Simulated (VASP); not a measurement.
# W2C3 (P4/mmm) in VASP: single point with PBE

Aim: the single point of W2C3 with PBE.

Everything below comes from runs of VASP 6.6.1. Logs are shortened: lines on timing, memory, paths and dates and some standing lists are left out, and cuts for length are marked.

## 1. The cell of the first run

Symmetry: P4/mmm, No. 123, tetragonal system. Conventional cell: a = 3.646 Å, b = 3.646 Å, c = 5.434 Å, α = 90.00°, β = 90.00°, γ = 90.00°. Within 3.0 Å of W (site symmetry mmm) lie 4 C at 2.30 Å and 4 W at 2.58 Å. C (site symmetry 4/mmm) has 2 C at 1.32 Å within 1.8 Å. C (site symmetry 4mm) has 1 C at 1.32 Å within 1.8 Å.

The cell was generated, and may not be a known phase.

## 2. Single point, PBE

INCAR reads:

```
SYSTEM = W2C3
ALGO = Normal ; EDIFF = 1E-6
ENCUT = 600 ; GGA = PE
GGA_COMPAT = .False. ; ISIF = 2
ISMEAR = 0 ; LASPH = .True.
LCHARG = .True. ; LELF = .True.
LREAL = .False. ; LVHAR = .True.
LWAVE = .False. ; NBANDS = 28
NELM = 120 ; PREC = Accurate
SIGMA = 0.2
```

KPOINTS reads:

```
k-points
0
Gamma
  5 5 3
  0 0 0
```

POSCAR reads:

```
W2C3
1.0
    3.6458374151      0.0000000000      0.0000000000
    0.0000000000      3.6458374151      0.0000000000
    0.0000000000      0.0000000000      5.4343701063
W C
2 3
Direct
    0.5000000000      0.0000000000      0.0000000000
    0.0000000000      0.5000000000      0.0000000000
    0.5000000000      0.5000000000      0.5000000000
    0.5000000000      0.5000000000      0.7428271449
    0.5000000000      0.5000000000      0.2571728551
```

Potentials or basis: VASP PAW PBE potentials, release 64 (W_sv, C).

Command:

```console
> cat potpaw_PBE.64/W_sv/POTCAR potpaw_PBE.64/C/POTCAR > POTCAR
> mpirun -np 1 vasp_std > vasp.out
```

OUTCAR:

```text
SYSTEM = W2C3
   EDIFF = 1E-6
   ENCUT = 600
   GGA = PE
   ISIF = 2
   ISMEAR = 0
   LASPH = .True.
   LREAL = .False.
   NELM = 120
   PREC = Accurate

 ion  position               nearest neighbor table
   1  0.500  0.000  0.000-   4 2.30   5 2.30   4 2.30   5 2.30   2 2.58   2 2.58   2 2.58   2 2.58

   2  0.000  0.500  0.000-   4 2.30   5 2.30   4 2.30   5 2.30   1 2.58   1 2.58   1 2.58   1 2.58

   3  0.500  0.500  0.500-   4 1.32   5 1.32
   4  0.500  0.500  0.743-   3 1.32   2 2.30   1 2.30   1 2.30   2 2.30
   5  0.500  0.500  0.257-   3 1.32   2 2.30   1 2.30   1 2.30   2 2.30

  LATTYP: Found a simple tetragonal cell.
 ALAT       =     3.6458374151
 C/A-ratio  =     1.4905684175

  Lattice vectors:

 A1 = (   3.6458374151,   0.0000000000,   0.0000000000)
 A2 = (   0.0000000000,   3.6458374151,   0.0000000000)
 A3 = (   0.0000000000,   0.0000000000,   5.4343701063)

Analysis of symmetry for initial positions (statically):
=====================================================================
 Subroutine PRICEL returns:
 Original cell was already a primitive cell.

 Routine SETGRP: Setting up the symmetry group for a
 simple tetragonal supercell.

 Subroutine GETGRP returns: Found 16 space group operations
 (whereof 16 operations were pure point group operations)
 out of a pool of 16 trial point group operations.

The static configuration has the point symmetry D_4h.

Analysis of symmetry for dynamics (positions and initial velocities):
=====================================================================
 Subroutine PRICEL returns:
 Original cell was already a primitive cell.

 Routine SETGRP: Setting up the symmetry group for a
 simple tetragonal supercell.

 Subroutine GETGRP returns: Found 16 space group operations
 (whereof 16 operations were pure point group operations)
 out of a pool of 16 trial point group operations.

The dynamic configuration has the point symmetry D_4h.

 Subroutine INISYM returns: Found 16 space group operations
 (whereof 16 operations are pure point group operations),
 and found     1 'primitive' translations

----------------------------------------------------------------------------------------

                                     Primitive cell

  volume of cell :      72.2344

  direct lattice vectors                    reciprocal lattice vectors
     3.645837415  0.000000000  0.000000000     0.274285407  0.000000000  0.000000000
     0.000000000  3.645837415  0.000000000     0.000000000  0.274285407  0.000000000
     0.000000000  0.000000000  5.434370106     0.000000000  0.000000000  0.184013967

  length of vectors
     3.645837415  3.645837415  5.434370106     0.274285407  0.274285407  0.184013967

  position of ions in fractional coordinates (direct lattice)
     0.500000000  0.000000000  0.000000000
     0.000000000  0.500000000  0.000000000
     0.500000000  0.500000000  0.500000000
     0.500000000  0.500000000  0.742827145
     0.500000000  0.500000000  0.257172855

  ion indices of the primitive-cell ions
   primitive index   ion index
                 1           1
                 2           2
                 3           3
                 4           4
                 5           5

----------------------------------------------------------------------------------------

 KPOINTS: k-points

Automatic generation of k-mesh.
 Grid dimensions read from file:
 generate k-points for:    5    5    3

 Generating k-lattice:

  Cartesian coordinates                     Fractional coordinates (reciprocal lattice)
     0.054857081  0.000000000  0.000000000     0.200000000  0.000000000  0.000000000
     0.000000000  0.054857081  0.000000000     0.000000000  0.200000000  0.000000000
     0.000000000  0.000000000  0.061337989     0.000000000  0.000000000  0.333333333

  Length of vectors
     0.054857081  0.054857081  0.061337989

  Shift w.r.t. Gamma in fractional coordinates (k-lattice)
     0.000000000  0.000000000  0.000000000

 Subroutine IBZKPT returns following result:
 ===========================================

 Found     12 irreducible k-points:

 Following reciprocal coordinates:
            Coordinates               Weight
  0.000000  0.000000  0.000000      1.000000
  0.200000  0.000000  0.000000      4.000000
  0.400000  0.000000  0.000000      4.000000
  0.200000  0.200000  0.000000      4.000000
  0.400000  0.200000  0.000000      8.000000
  0.400000  0.400000  0.000000      4.000000
  0.000000  0.000000  0.333333      2.000000
  0.200000  0.000000  0.333333      8.000000
  0.400000  0.000000  0.333333      8.000000
  0.200000  0.200000  0.333333      8.000000
  0.400000  0.200000  0.333333     16.000000
  0.400000  0.400000  0.333333      8.000000
   k-points           NKPTS =     12   k-points in BZ     NKDIM =     12   number of bands    NBANDS=     28
   number of dos      NEDOS =    301   number of ions     NIONS =      5
   total plane-waves  NPLWV =  43200
   dimension x,y,z NGX =    30 NGY =   30 NGZ =   48
   dimension x,y,z NGXF=    60 NGYF=   60 NGZF=   96
   ions per type =               2   3
   NGX,Y,Z   is equivalent  to a cutoff of  13.68, 13.68, 14.68 a.u.
   NGXF,Y,Z  is equivalent  to a cutoff of  27.36, 27.36, 29.37 a.u.
 SYSTEM =  W2C3
   PREC   = accura    normal or accurate (medium, high low for compatibility)
   ISTART =      0    job   : 0-new  1-cont  2-samecut
   ICHARG =      2    charge: 1-file 2-atom 10-const
   ISPIN  =      1    spin polarized calculation?
   LNONCOLLINEAR =      F non collinear calculations
   LSORBIT =      F    spin-orbit coupling
   LASPH  =      T    aspherical Exc in radial PAW
   ENCUT  =  600.0 eV  44.10 Ry    6.64 a.u.   7.28  7.28 10.85*2*pi/ulx,y,z
   NELM   =    120;   NELMIN=  2; NELMDL= -5     # of ELM steps
   EDIFF  = 0.1E-05   stopping-criterion for ELM
   LREAL  =      F    real-space projection
   EDIFFG = 0.1E-04   stopping-criterion for IOM
   NSW    =      0    number of steps for IOM
   IBRION =     -1    ionic relax: 0-MD 1-quasi-New 2-CG
   NFREE  =      0    steps in history (QN), initial steepest desc. (CG)
   ISIF   =      2    stress and relaxation
   ISYM   =      2    0-nonsym 1-usesym 2-fastsym
   POTIM  = 0.5000    time-step for ionic-motion
   TEBEG  =    0.0;   TEEND  =   0.0 temperature during run
   PSTRESS=    0.0 pullay stress
   NELECT =      40.0000    total number of electrons
   NUPDOWN=      -1.0000    fix difference up-down
   EMIN   =  10.00;   EMAX   =-10.00  energy-range for DOS
   EFERMI =   0.00;   METHOD = LEGACY
   ISMEAR =     0;   SIGMA  =   0.20  broadening in eV -4-tet -1-fermi 0-gaus
   EFERMI_NEDOS =   21; number of points for ismear=-14 and -15
   IALGO  =     38    algorithm
   IMIX   =      4    mixing-type and parameters
     AMIX     =   0.40;   BMIX     =  1.00
     AMIX_MAG =   1.60;   BMIX_MAG =  1.00
  volume/ion in A,a.u.               =      14.45        97.49
  Fermi-wavevector in a.u.,A,eV,Ry     =   1.344354  2.540460 24.589632  1.807287
  Thomas-Fermi vector in A             =   2.472354
   LORBIT       =      0    0 simple, 1 ext, 2 COOP (PROOUT), +10 PAW based schemes
   GGA     = PE    functional components
   LHFCALC =     F    Hartree Fock is set to
   AEXX    =    0.0000 exact exchange contribution
   IVDW    =     0    specifies the selected vdW correction
   LEPSILON=     F    determine dielectric tensor
   LRPA    =     F    only Hartree local field effects (RPA)
 non-spin polarized calculation
 Gauss-broadening in eV      SIGMA  =   0.20
  energy-cutoff  :      600.00
  volume of cell :       72.23
 maximum number of plane-waves:      2422
 NGX is ok and might be reduce to    30

 number of electron      40.0000000 magnetization

 Free energy of the ion-electron system (eV)
  ---------------------------------------------------
  ext. energy  EPLUGINS =         0.00000000
  ---------------------------------------------------
  free energy    TOTEN  =       -48.23472354 eV

  energy without entropy =      -48.17320902  energy(sigma->0) =      -48.20396628

 E-fermi :   6.1116     XC(G=0): -10.7189

 val. band max:        6.0382289609   @ k =   0.2000   0.2000   0.0000
 cond. band min:       6.1443426351   @ k =   0.4000   0.2000   0.0000
 fundamental gap:      0.1061136742
 Fermi energy:         6.1115688906

 k-point     1 :       0.0000    0.0000    0.0000
  band No.  band energies     occupation
      1     -68.4161      2.00000
      2     -68.1683      2.00000
      3     -33.2397      2.00000
      4     -33.2397      2.00000
      5     -32.7264      2.00000
      6     -32.3524      2.00000
[... 20 lines left out ...]
     27      10.8309      0.00000
     28      11.8477      0.00000

 k-point     2 :       0.2000    0.0000    0.0000
  band No.  band energies     occupation
      1     -68.3923      2.00000
      2     -68.1919      2.00000
      3     -33.1445      2.00000
      4     -33.1271      2.00000
      5     -32.6897      2.00000
      6     -32.3870      2.00000
[... 20 lines left out ...]
     27      11.2400      0.00000
     28      11.8570      0.00000

 k-point     3 :       0.4000    0.0000    0.0000
  band No.  band energies     occupation
      1     -68.3302      2.00000
      2     -68.2537      2.00000
      3     -32.8922      2.00000
      4     -32.8413      2.00000
      5     -32.5945      2.00000
      6     -32.4788      2.00000
[... 20 lines left out ...]
     27      11.8810      0.00000
     28      11.8851      0.00000

 k-point     4 :       0.2000    0.2000    0.0000
  band No.  band energies     occupation
      1     -68.3730      2.00000
      2     -68.2108      2.00000
      3     -33.3330      2.00000
      4     -32.7669      2.00000
      5     -32.6594      2.00000
      6     -32.4431      2.00000
[... 206 lines left out ...]
     27      10.8175      0.00000
     28      13.2313      0.00000

 k-point    11 :       0.4000    0.2000    0.3333
  band No.  band energies     occupation
      1     -68.3225      2.00000
      2     -68.2605      2.00000
      3     -33.3127      2.00000
      4     -32.8574      2.00000
      5     -32.5815      2.00000
      6     -32.4877      2.00000
[... 20 lines left out ...]
     27      11.1905      0.00000
     28      12.4921      0.00000

 k-point    12 :       0.4000    0.4000    0.3333
  band No.  band energies     occupation
      1     -68.3026      2.00000
      2     -68.2789      2.00000
      3     -33.5586      2.00000
      4     -33.1876      2.00000
      5     -32.5490      2.00000
      6     -32.5131      2.00000
[... 20 lines left out ...]
     27      11.6497      0.00000
     28      12.5818      0.00000

------------------------ aborting loop because EDIFF is reached ----------------------------------------

  FORCE on cell =-STRESS in cart. coord.  units (eV):
  Direction    XX          YY          ZZ          XY          YZ          ZX
  --------------------------------------------------------------------------------------
  -------------------------------------------------------------------------------------
  Total        0.2722022      0.2722022     -0.0008966      0.0000000      0.0000000      0.0000000
  in kB        6.0375174      6.0375174     -0.0198865      0.0000000      0.0000000      0.0000000
  external PRESSURE =       4.0183828 kB  Pullay stress =       0.0000000 kB

 VOLUME and BASIS-vectors are now :
 -----------------------------------------------------------------------------
  energy-cutoff  :      600.00
  volume of cell :       72.23
      direct lattice vectors                 reciprocal lattice vectors
     3.645837415  0.000000000  0.000000000     0.274285407  0.000000000  0.000000000
     0.000000000  3.645837415  0.000000000     0.000000000  0.274285407  0.000000000
     0.000000000  0.000000000  5.434370106     0.000000000  0.000000000  0.184013967

 POSITION                                       TOTAL-FORCE (eV/Angst)
 -----------------------------------------------------------------------------------
      1.82292      0.00000      0.00000        -0.000000     -0.000000      0.000000
      0.00000      1.82292      0.00000        -0.000000     -0.000000      0.000000
      1.82292      1.82292      2.71719        -0.000000     -0.000000      0.000000
      1.82292      1.82292      4.03680         0.000000     -0.000000     -0.021702
      1.82292      1.82292      1.39757        -0.000000      0.000000      0.021702
 -----------------------------------------------------------------------------------
    total drift:                                0.000000     -0.000000      0.000000

  FREE ENERGIE OF THE ION-ELECTRON SYSTEM (eV)
  ---------------------------------------------------
  free  energy   TOTEN  =       -48.2347235410 eV

  energy  without entropy=      -48.1732090164  energy(sigma->0) =      -48.20396628
```

Run time: 44 s. Hardware: 1 thread of Intel Xeon 8481C, shared host; peak memory 0.2 GiB.

What came out:

* Free energy: -48.2347 eV
* Pressure: 0.4 GPa
* Largest force: 0.022 eV/Å
* Band gap on the k mesh: zero (bands 20 and 21 overlap by 1.07 eV)

Forces in eV/Å, atoms in the order of the input:
```
W    0.000  0.000  0.000
W    0.000  0.000  0.000
C    0.000  0.000  0.000
C    0.000  0.000 -0.022
C    0.000  0.000  0.022
```

Caveat: the k points lie up to 0.39 Å⁻¹ apart, too coarse for converged energies and pressures of a metal; spin-orbit coupling is left out, which moves the levels of the heavy elements.

The gap in the log of VASP goes by the Fermi energy; the results here count the filled bands.